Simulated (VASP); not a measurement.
# ZrPd2Se5 in VASP: notebook

The runs below take ZrPd2Se5 through relaxation of cell and atoms, single point, with PBE.

All numbers are computed with VASP 6.6.1; they aren't measurements. Logs are shortened: lines on timing, memory, paths and dates and some standing lists are left out, and cuts for length are marked.

**1. The cell of the first run**

The structure is trigonal, space group P-3m1 (No. 164). The conventional cell has a = 3.750 Å, b = 3.750 Å, c = 14.700 Å, α = 90.00°, β = 90.00°, γ = 120.00°. Within 3.5 Å of Zr (site symmetry -3m) lie 6 Se at 2.68 Å. Pd (site symmetry 3m) has 6 Se at 2.58 to 2.62 Å within 3.4 Å. Se (site symmetry 3m) has 3 Pd at 2.58 Å within 3.4 Å. Se (site symmetry -3m) has 6 Pd at 2.62 Å and 6 Se at 3.59 Å within 3.6 Å. Within 3.9 Å of Se (site symmetry 3m) lie 3 Zr at 2.68 Å and 12 Se at 3.62 to 3.84 Å.

**2. Relaxation of cell and atoms, PBE**

The input, INCAR:

```
SYSTEM = ZrPd2Se5
ALGO = Normal
EDIFF = 1E-6
EDIFFG = -0.08
ENCUT = 600
GGA = PE
IBRION = 2
ISIF = 3
ISMEAR = 0
LASPH = .TRUE.
LCHARG = .FALSE.
LREAL = .FALSE.
LWAVE = .FALSE.
NELM = 100
NSW = 36
PREC = Accurate
SIGMA = 0.15
```

The input, KPOINTS:

```
k-points
0
G
  4 4 1
  0 0 0
```

The input, POSCAR:

```
ZrPd2Se5
1.0
    3.7500000000      0.0000000000      0.0000000000
   -1.8750000000      3.2475952600      0.0000000000
    0.0000000000      0.0000000000     14.7000000000
Zr Pd Se
1 2 5
Direct
    0.0000000000      0.0000000000      0.0000000000
    0.3333333300      0.6666666700      0.4000000000
    0.6666666700      0.3333333300      0.6000000000
    0.6666666700      0.3333333300      0.3050000000
    0.3333333300      0.6666666700      0.6950000000
    0.0000000000      0.0000000000      0.5000000000
    0.3333333300      0.6666666700      0.1080000000
    0.6666666700      0.3333333300      0.8920000000
```

Potentials or basis: VASP PAW PBE potentials, release 64 (Zr_sv, Pd, Se).

The run is started by

```
$ cat potpaw_PBE.64/Zr_sv/POTCAR potpaw_PBE.64/Pd/POTCAR potpaw_PBE.64/Se/POTCAR > POTCAR
$ mpirun -np 1 vasp_std > vasp.out
```

OUTCAR:

```text
SYSTEM = ZrPd2Se5
   EDIFF = 1E-6
   EDIFFG = -0.08
   ENCUT = 600
   GGA = PE
   IBRION = 2
   ISIF = 3
   ISMEAR = 0
   LASPH = .TRUE.
   LREAL = .FALSE.
   NELM = 100
   NSW = 36
   PREC = Accurate

 ion  position               nearest neighbor table
   1  0.000  0.000  0.000-   7 2.68   8 2.68   7 2.68   8 2.68   8 2.68   7 2.68
   2  0.333  0.667  0.400-   4 2.58   4 2.58   4 2.58   6 2.62   6 2.62   6 2.62
   3  0.667  0.333  0.600-   5 2.58   5 2.58   5 2.58   6 2.62   6 2.62   6 2.62
   4  0.667  0.333  0.305-   2 2.58   2 2.58   2 2.58
   5  0.333  0.667  0.695-   3 2.58   3 2.58   3 2.58
   6  0.000  0.000  0.500-   2 2.62   3 2.62   2 2.62   3 2.62   3 2.62   2 2.62
   7  0.333  0.667  0.108-   1 2.68   1 2.68   1 2.68
   8  0.667  0.333  0.892-   1 2.68   1 2.68   1 2.68

  LATTYP: Found a hexagonal cell.
 ALAT       =     3.7500000000
 C/A-ratio  =     3.9200000000

  Lattice vectors:

 A1 = (   3.7500000000,   0.0000000000,   0.0000000000)
 A2 = (  -1.8750000000,   3.2475952600,   0.0000000000)
 A3 = (   0.0000000000,   0.0000000000,  14.7000000000)

Analysis of symmetry for initial positions (statically):
=====================================================================
 Subroutine PRICEL returns:
 Original cell was already a primitive cell.

 Routine SETGRP: Setting up the symmetry group for a
 hexagonal supercell.

 Subroutine GETGRP returns: Found 12 space group operations
 (whereof 12 operations were pure point group operations)
 out of a pool of 24 trial point group operations.

The static configuration has the point symmetry D_3d.

Analysis of symmetry for dynamics (positions and initial velocities):
=====================================================================
 Subroutine PRICEL returns:
 Original cell was already a primitive cell.

 Routine SETGRP: Setting up the symmetry group for a
 hexagonal supercell.

 Subroutine GETGRP returns: Found 12 space group operations
 (whereof 12 operations were pure point group operations)
 out of a pool of 24 trial point group operations.

The dynamic configuration has the point symmetry D_3d.

 Subroutine INISYM returns: Found 12 space group operations
 (whereof 12 operations are pure point group operations),
 and found     1 'primitive' translations

----------------------------------------------------------------------------------------

                                     Primitive cell

  volume of cell :     179.0237

  direct lattice vectors                    reciprocal lattice vectors
     3.750000000  0.000000000  0.000000000     0.266666667  0.153960072  0.000000000
    -1.875000000  3.247595260  0.000000000     0.000000000  0.307920144  0.000000000
     0.000000000  0.000000000 14.700000000     0.000000000  0.000000000  0.068027211

  length of vectors
     3.750000000  3.749999996 14.700000000     0.307920144  0.307920144  0.068027211

  position of ions in fractional coordinates (direct lattice)
     0.000000000  0.000000000  0.000000000
     0.333333330  0.666666670  0.400000000
     0.666666670  0.333333330  0.600000000
     0.666666670  0.333333330  0.305000000
     0.333333330  0.666666670  0.695000000
     0.000000000  0.000000000  0.500000000
     0.333333330  0.666666670  0.108000000
     0.666666670  0.333333330  0.892000000

  ion indices of the primitive-cell ions
   primitive index   ion index
                 1           1
                 2           2
                 3           3
                 4           4
                 5           5
                 6           6
                 7           7
                 8           8

----------------------------------------------------------------------------------------

 KPOINTS: k-points

Automatic generation of k-mesh.
 Grid dimensions read from file:
 generate k-points for:    4    4    1

 Generating k-lattice:

  Cartesian coordinates                     Fractional coordinates (reciprocal lattice)
     0.066666667  0.038490018  0.000000000     0.250000000  0.000000000  0.000000000
     0.000000000  0.076980036  0.000000000     0.000000000  0.250000000  0.000000000
     0.000000000  0.000000000  0.068027211     0.000000000  0.000000000  1.000000000

  Length of vectors
     0.076980036  0.076980036  0.068027211

  Shift w.r.t. Gamma in fractional coordinates (k-lattice)
     0.000000000  0.000000000  0.000000000

 Subroutine IBZKPT returns following result:
 ===========================================

 Found      4 irreducible k-points:

 Following reciprocal coordinates:
            Coordinates               Weight
  0.000000  0.000000  0.000000      1.000000
  0.250000  0.000000  0.000000      6.000000
  0.500000  0.000000  0.000000      3.000000
  0.250000  0.250000  0.000000      6.000000
   k-points           NKPTS =      4   k-points in BZ     NKDIM =      4   number of bands    NBANDS=     37
   number of dos      NEDOS =    301   number of ions     NIONS =      8
   total plane-waves  NPLWV = 108000
   dimension x,y,z NGX =    30 NGY =   30 NGZ =  120
   dimension x,y,z NGXF=    60 NGYF=   60 NGZF=  240
   ions per type =               1   2   5
   NGX,Y,Z   is equivalent  to a cutoff of  13.30, 13.30, 13.57 a.u.
   NGXF,Y,Z  is equivalent  to a cutoff of  26.60, 26.60, 27.14 a.u.
 SYSTEM =  ZrPd2Se5
   PREC   = accura    normal or accurate (medium, high low for compatibility)
   ISTART =      0    job   : 0-new  1-cont  2-samecut
   ICHARG =      2    charge: 1-file 2-atom 10-const
   ISPIN  =      1    spin polarized calculation?
   LNONCOLLINEAR =      F non collinear calculations
   LSORBIT =      F    spin-orbit coupling
   LASPH  =      T    aspherical Exc in radial PAW
   ENCUT  =  600.0 eV  44.10 Ry    6.64 a.u.   7.49  7.49 29.36*2*pi/ulx,y,z
   NELM   =    100;   NELMIN=  2; NELMDL= -5     # of ELM steps
   EDIFF  = 0.1E-05   stopping-criterion for ELM
   LREAL  =      F    real-space projection
   EDIFFG = -.8E-01   stopping-criterion for IOM
   NSW    =     36    number of steps for IOM
   IBRION =      2    ionic relax: 0-MD 1-quasi-New 2-CG
   NFREE  =      1    steps in history (QN), initial steepest desc. (CG)
   ISIF   =      3    stress and relaxation
   ISYM   =      2    0-nonsym 1-usesym 2-fastsym
   POTIM  = 0.5000    time-step for ionic-motion
   TEBEG  =    0.0;   TEEND  =   0.0 temperature during run
   PSTRESS=    0.0 pullay stress
   NELECT =      62.0000    total number of electrons
   NUPDOWN=      -1.0000    fix difference up-down
   EMIN   =  10.00;   EMAX   =-10.00  energy-range for DOS
   EFERMI =   0.00;   METHOD = LEGACY
   ISMEAR =     0;   SIGMA  =   0.15  broadening in eV -4-tet -1-fermi 0-gaus
   EFERMI_NEDOS =   21; number of points for ismear=-14 and -15
   IALGO  =     38    algorithm
   IMIX   =      4    mixing-type and parameters
     AMIX     =   0.40;   BMIX     =  1.00
     AMIX_MAG =   1.60;   BMIX_MAG =  1.00
  volume/ion in A,a.u.               =      22.38       151.01
  Fermi-wavevector in a.u.,A,eV,Ry     =   1.149658  2.172538 17.982995  1.321713
  Thomas-Fermi vector in A             =   2.286326
   LORBIT       =      0    0 simple, 1 ext, 2 COOP (PROOUT), +10 PAW based schemes
   GGA     = PE    functional components
   LHFCALC =     F    Hartree Fock is set to
   AEXX    =    0.0000 exact exchange contribution
   IVDW    =     0    specifies the selected vdW correction
   LEPSILON=     F    determine dielectric tensor
   LRPA    =     F    only Hartree local field effects (RPA)
 conjugate gradient relaxation of ions
 non-spin polarized calculation
 Gauss-broadening in eV      SIGMA  =   0.15
  energy-cutoff  :      600.00
  volume of cell :      179.02
 maximum number of plane-waves:      5991
 NGX is ok and might be reduce to    30
   NGX = 15   NGY = 15   NGZ = 59

--------------------------------------- Ionic step        1  -------------------------------------------

 number of electron      62.0000001 magnetization

 Free energy of the ion-electron system (eV)
  ---------------------------------------------------
  ext. energy  EPLUGINS =         0.00000000
  ---------------------------------------------------
  free energy    TOTEN  =       -40.85394038 eV

  energy without entropy =      -40.74992092  energy(sigma->0) =      -40.80193065

------------------------ aborting loop because EDIFF is reached ----------------------------------------

  FORCE on cell =-STRESS in cart. coord.  units (eV):
  Direction    XX          YY          ZZ          XY          YZ          ZX
  --------------------------------------------------------------------------------------
  -------------------------------------------------------------------------------------
  Total        1.7509433      1.7509433      1.2519136      0.0000000      0.0000000      0.0000000
  in kB       15.6701143     15.6701143     11.2040343      0.0000000      0.0000000      0.0000000
  external PRESSURE =      14.1814210 kB  Pullay stress =       0.0000000 kB
[... 111 lines left out ...]
  energy  without entropy=      -41.0629189277  energy(sigma->0) =      -41.10361219

--------------------------------------- Ionic step        4  -------------------------------------------

 number of electron      61.9999997 magnetization

 E-fermi :   4.9529     XC(G=0): -10.0011

 val. band max:        4.9354213900   @ k =   0.2500   0.0000   0.0000
 cond. band min:       5.0092993302   @ k =   0.2500   0.2500   0.0000
 fundamental gap:      0.0738779401
 Fermi energy:         4.9529204758

 k-point     1 :       0.0000    0.0000    0.0000
  band No.  band energies     occupation
      1     -44.7849      2.00000
      2     -22.8341      2.00000
      3     -22.7176      2.00000
      4     -22.7176      2.00000
      5      -9.2422      2.00000
      6      -8.6140      2.00000
[... 272 lines left out ...]
  energy  without entropy=      -41.1015955793  energy(sigma->0) =      -41.14170514

--------------------------------------- Ionic step        7  -------------------------------------------

 number of electron      62.0000005 magnetization

 Free energy of the ion-electron system (eV)
  ---------------------------------------------------
  ext. energy  EPLUGINS =         0.00000000
  ---------------------------------------------------
  free energy    TOTEN  =       -41.18889711 eV

  energy without entropy =      -41.10504403  energy(sigma->0) =      -41.14697057

 E-fermi :   4.7028     XC(G=0):  -9.8842

 val. band max:        4.6802663586   @ k =   0.2500   0.0000   0.0000
 cond. band min:       4.7565163753   @ k =   0.2500   0.2500   0.0000
 fundamental gap:      0.0762500167
 Fermi energy:         4.7028431275

 k-point     1 :       0.0000    0.0000    0.0000
  band No.  band energies     occupation
      1     -45.0814      2.00000
      2     -23.1241      2.00000
      3     -23.0118      2.00000
      4     -23.0118      2.00000
      5      -9.3251      2.00000
      6      -8.7215      2.00000
[... 184 lines left out ...]
  FREE ENERGIE OF THE ION-ELECTRON SYSTEM (eV)
  ---------------------------------------------------
  free  energy   TOTEN  =       -41.1888971086 eV

  energy  without entropy=      -41.1050440306  energy(sigma->0) =      -41.14697057

 reached required accuracy - stopping structural energy minimisation
```

It took 3.1 min on 1 thread of Intel Xeon 6975P-C (Granite Rapids), shared host; peak memory 0.35 GiB.

What came out:

- Free energy: -41.1889 eV
- Relaxed volume: 23.27 Å³/atom
- Relaxed cell: a = 3.785 Å, b = 3.785 Å, c = 15.007 Å, α = 90.00°, β = 90.00°, γ = 120.00°
- Space group after relaxing (to 0.1 Å): P-3m1 (No. 164)
- Energy gained by relaxing: 41.9 meV/atom
- Ionic steps: 7
- Pressure after relaxing: 0.2 GPa
- Largest force after relaxing: 0.058 eV/Å
- Band gap on the k mesh: zero (bands 31 and 32 overlap by 0.85 eV)

Forces on the atoms (eV/Å):
```
Zr   0.000  0.000  0.000
Pd   0.000  0.000  0.002
Pd   0.000  0.000 -0.002
Se   0.000  0.000  0.058
Se   0.000  0.000 -0.058
Se   0.000  0.000  0.000
Se   0.000  0.000  0.030
Se   0.000  0.000 -0.030
```

Stress tensor (GPa, compression positive):
```
0.07 0.00 0.00
0.00 0.07 0.00
0.00 0.00 0.43
```

Step by step:
```tsv
step	energy change (eV)	largest force (eV/Å)	pressure (GPa)	volume (Å³)
1	0.0000	1.4736	1.42	179.02
2	-0.2426	0.7803	-0.63	184.20
3	-0.2904	0.4113	-1.67	187.50
4	-0.2937	0.4022	2.01	181.88
5	-0.3236	0.1702	0.14	184.55
6	-0.3279	0.1207	0.16	184.96
7	-0.3350	0.0575	0.19	186.18
```

Final structure:
```cif
data_structure
_symmetry_space_group_name_H-M 'P 1'
_symmetry_Int_Tables_number 1
_cell_length_a 3.7850
_cell_length_b 3.7850
_cell_length_c 15.0068
_cell_angle_alpha 90.000
_cell_angle_beta 90.000
_cell_angle_gamma 120.000
_cell_volume 186.18
loop_
_atom_site_label
_atom_site_type_symbol
_atom_site_fract_x
_atom_site_fract_y
_atom_site_fract_z
_atom_site_occupancy
Zr1 Zr 0.00000 0.00000 0.00000 1
Pd1 Pd 0.33333 0.66667 0.39098 1
Pd2 Pd 0.66667 0.33333 0.60902 1
Se1 Se 0.66667 0.33333 0.31120 1
Se2 Se 0.33333 0.66667 0.68880 1
Se3 Se 0.00000 0.00000 0.50000 1
Se4 Se 0.33333 0.66667 0.10566 1
Se5 Se 0.66667 0.33333 0.89434 1
```

Levels at points of the mesh, in eV from the Fermi level:
| k point | band 28 | band 29 | band 30 | band 31 | band 32 | band 33 | band 34 | band 35 |
| --- | --- | --- | --- | --- | --- | --- | --- | --- |
| (0.00, 0.00, 0.00) | -0.34 | -0.34 | 0.16 | 0.78 | 0.78 | 1.08 | 1.08 | 1.42 |
| (0.50, 0.00, 0.00) | -1.83 | -1.45 | -1.40 | -0.76 | -0.07 | 0.14 | 1.65 | 1.84 |

Caveat: the k points lie up to 0.48 Å⁻¹ apart in the final cell, too coarse for converged energies and pressures of a metal; this functional lacks dispersion, which binds layers or chains, so the pressure and a relaxed spacing across them are unreliable; the relaxation stopped at a loose force limit of 0.08 eV/Å, so its end isn't a converged minimum.

**3. Single point, PBE**

This run uses another cell than the first one, of 24.17 Å³/atom.

The input, INCAR:

```
SYSTEM = ZrPd2Se5
PREC = Accurate
ENCUT = 520
EDIFF = 1E-7
ISMEAR = 0
SIGMA = 0.1
LREAL = .FALSE.
LASPH = .TRUE.
NELM = 60
ALGO = Normal
ISIF = 2
LWAVE = .FALSE.
LCHARG = .TRUE.
GGA = PE
LELF = .TRUE.
LVHAR = .TRUE.
NBANDS = 41
```

The input, KPOINTS:

```
Automatic mesh
0
G
  12 12 2
  0 0 0
```

The input, POSCAR:

```
ZrPd2Se5
1.0
    3.7650332707      0.0000000000      0.0000000000
   -1.8825166354      3.2606144585      0.0000000000
    0.0000000000      0.0000000000     15.7487898380
Zr Pd Se
1 2 5
Direct
    0.0000000000      0.0000000000      0.0000000000
    0.3333333333      0.6666666667      0.3959477440
    0.6666666667      0.3333333333      0.6040522560
    0.6666666667      0.3333333333      0.3188063934
    0.3333333333      0.6666666667      0.6811936066
    0.0000000000      0.0000000000      0.5000000000
    0.3333333333      0.6666666667      0.1016009266
    0.6666666667      0.3333333333      0.8983990734
```

Potentials or basis: VASP PAW PBE potentials, release 64 (Zr_sv, Pd, Se).

The run is started by

```
$ cat potpaw_PBE.64/Zr_sv/POTCAR potpaw_PBE.64/Pd/POTCAR potpaw_PBE.64/Se/POTCAR > POTCAR
$ mpirun -np 1 vasp_std > vasp.out
```

OUTCAR:

```text
SYSTEM = ZrPd2Se5
   PREC = Accurate
   ENCUT = 520
   EDIFF = 1E-7
   ISMEAR = 0
   LREAL = .FALSE.
   LASPH = .TRUE.
   NELM = 60
   ISIF = 2
   GGA = PE

 ion  position               nearest neighbor table
   1  0.000  0.000  0.000-   7 2.70   8 2.70   8 2.70   7 2.70   8 2.70   7 2.70
   2  0.333  0.667  0.396-   4 2.49   4 2.49   4 2.49   6 2.72   6 2.72   6 2.72
   3  0.667  0.333  0.604-   5 2.49   5 2.49   5 2.49   6 2.72   6 2.72   6 2.72
   4  0.667  0.333  0.319-   2 2.49   2 2.49   2 2.49
   5  0.333  0.667  0.681-   3 2.49   3 2.49   3 2.49
   6  0.000  0.000  0.500-   2 2.72   3 2.72   3 2.72   2 2.72   3 2.72   2 2.72
   7  0.333  0.667  0.102-   1 2.70   1 2.70   1 2.70
   8  0.667  0.333  0.898-   1 2.70   1 2.70   1 2.70

[... 1269 lines left out ...]
  in kB        0.3079550      0.3079550      0.1122166     -0.0000000     -0.0000000     -0.0000000
  external PRESSURE =       0.2427089 kB  Pullay stress =       0.0000000 kB

 VOLUME and BASIS-vectors are now :
 -----------------------------------------------------------------------------
  energy-cutoff  :      520.00
  volume of cell :      193.34
      direct lattice vectors                 reciprocal lattice vectors
     3.765033271  0.000000000  0.000000000     0.265601903  0.153345330  0.000000000
    -1.882516635  3.260614459  0.000000000     0.000000000  0.306690660  0.000000000
     0.000000000  0.000000000 15.748789838     0.000000000  0.000000000  0.063496942

 POSITION                                       TOTAL-FORCE (eV/Angst)
 -----------------------------------------------------------------------------------
      0.00000      0.00000      0.00000        -0.000000      0.000000      0.000000
     -0.00000      2.17374      6.23570         0.000000     -0.000000      0.008750
      1.88252      1.08687      9.51309        -0.000000      0.000000     -0.008750
      1.88252      1.08687      5.02081        -0.000000     -0.000000     -0.003712
     -0.00000      2.17374     10.72797         0.000000      0.000000      0.003712
      0.00000      0.00000      7.87439        -0.000000      0.000000      0.000000
     -0.00000      2.17374      1.60009         0.000000      0.000000      0.012774
      1.88252      1.08687     14.14870        -0.000000     -0.000000     -0.012774
 -----------------------------------------------------------------------------------
    total drift:                               -0.000000      0.000000     -0.000000

  FREE ENERGIE OF THE ION-ELECTRON SYSTEM (eV)
  ---------------------------------------------------
  free  energy   TOTEN  =       -41.4124568082 eV

  energy  without entropy=      -41.3886488625  energy(sigma->0) =      -41.40055284
```

stdout:

```text
POSCAR found type information on POSCAR ZrPdSe
 POSCAR found :  3 types and       8 ions
 scaLAPACK will be used
 LDA part: xc-table for (Slater+PW92), standard interpolation
 POSCAR, INCAR and KPOINTS ok, starting setup
 FFT: planning ... GRIDC
 FFT: planning ... GRID_SOFT
 FFT: planning ... GRID
 WAVECAR not read
 entering main loop
```

It took 3.4 min on 1 thread of Intel Xeon 6975P-C (Granite Rapids), shared host; peak memory 0.47 GiB.

What came out:

- Free energy: -41.4125 eV
- Pressure: 0.0 GPa
- Largest force: 0.013 eV/Å
- Band gap on the k mesh: zero (bands 31 and 32 overlap by 1.08 eV)

Forces in eV/Å, atoms in the order of the input:
```
Zr   0.000  0.000  0.000
Pd   0.000  0.000  0.009
Pd   0.000  0.000 -0.009
Se   0.000  0.000 -0.004
Se   0.000  0.000  0.004
Se   0.000  0.000  0.000
Se   0.000  0.000  0.013
Se   0.000  0.000 -0.013
```

Levels at points of the mesh, in eV from the Fermi level:
| k point | band 28 | band 29 | band 30 | band 31 | band 32 | band 33 | band 34 | band 35 |
| --- | --- | --- | --- | --- | --- | --- | --- | --- |
| (0.00, 0.00, 0.00) | -0.18 | -0.18 | -0.02 | 0.95 | 0.95 | 1.16 | 1.16 | 1.51 |
| (0.50, 0.00, 0.00) | -1.76 | -1.46 | -1.23 | -0.66 | 0.02 | 0.24 | 1.73 | 1.90 |
| (0.00, 0.00, 0.50) | -0.43 | -0.19 | -0.19 | 0.95 | 0.95 | 1.16 | 1.16 | 1.56 |
| (0.50, 0.00, 0.50) | -1.76 | -1.51 | -1.24 | -0.60 | 0.02 | 0.21 | 1.71 | 1.89 |

Caveat: this functional lacks dispersion, which binds layers or chains, so the pressure and a relaxed spacing across them are unreliable.

[end of part 1 of 2]

The gap in the log of VASP goes by the Fermi energy; the results here count the filled bands.